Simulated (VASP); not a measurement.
Here is a VASP 6.6.1 calculation.

INCAR

```
SYSTEM = Nb2Sb3
  PREC = Accurate
  ENCUT = 520
  EDIFF = 1E-6
  ISMEAR = 0
  SIGMA = 0.1
  LREAL = .FALSE.
  LASPH = .TRUE.
  NELM = 80
  ALGO = Normal
  ISIF = 2
  LWAVE = .FALSE.
  LCHARG = .FALSE.
  GGA = PE
  NBANDS = 28
```

Contents of KPOINTS:

```
Automatic mesh
0
G
  12 12 8
  0 0 0
```

File POSCAR:

```
Nb2Sb3
1.0
    4.9237914801      0.0000000000      0.0000000000
   -2.4618957400      4.2641285047      0.0000000000
    0.0000000000      0.0000000000      5.6231452666
Nb Sb
2 3
Direct
    0.3333333333      0.6666666667      0.1158960393
    0.6666666667      0.3333333333      0.8841039607
    0.0000000000      0.0000000000      0.0000000000
    0.3333333333      0.6666666667      0.6263746497
    0.6666666667      0.3333333333      0.3736253503
```

Potentials or basis: VASP PAW PBE potentials, release 64 (Nb_sv, Sb).

Command:

```bash
$ cat potpaw_PBE.64/Nb_sv/POTCAR potpaw_PBE.64/Sb/POTCAR > POTCAR
$ mpirun -np 1 vasp_std > vasp.out
```

Task: Predict the pressure.

Result: -0.2 GPa.

Task: Estimate the band gap on the k mesh.

Result: Zero (an odd number of electrons rules out a gap without spin polarisation).

Stress tensor (GPa, compression positive):
```
-0.18  0.00  0.00
 0.00 -0.18  0.00
 0.00  0.00 -0.30
```

Caveat: spin-orbit coupling is left out, which moves the levels of the heavy elements; an odd number of electrons without spin polarisation forces a metal; a magnetic or distorted state may lie lower.

Timing: the PBE single point behind this (5 atoms in its input) needed 12 min of wall time on one MPI rank of AMD EPYC 7R13 (Zen 3). The host was shared, so the time is rough.
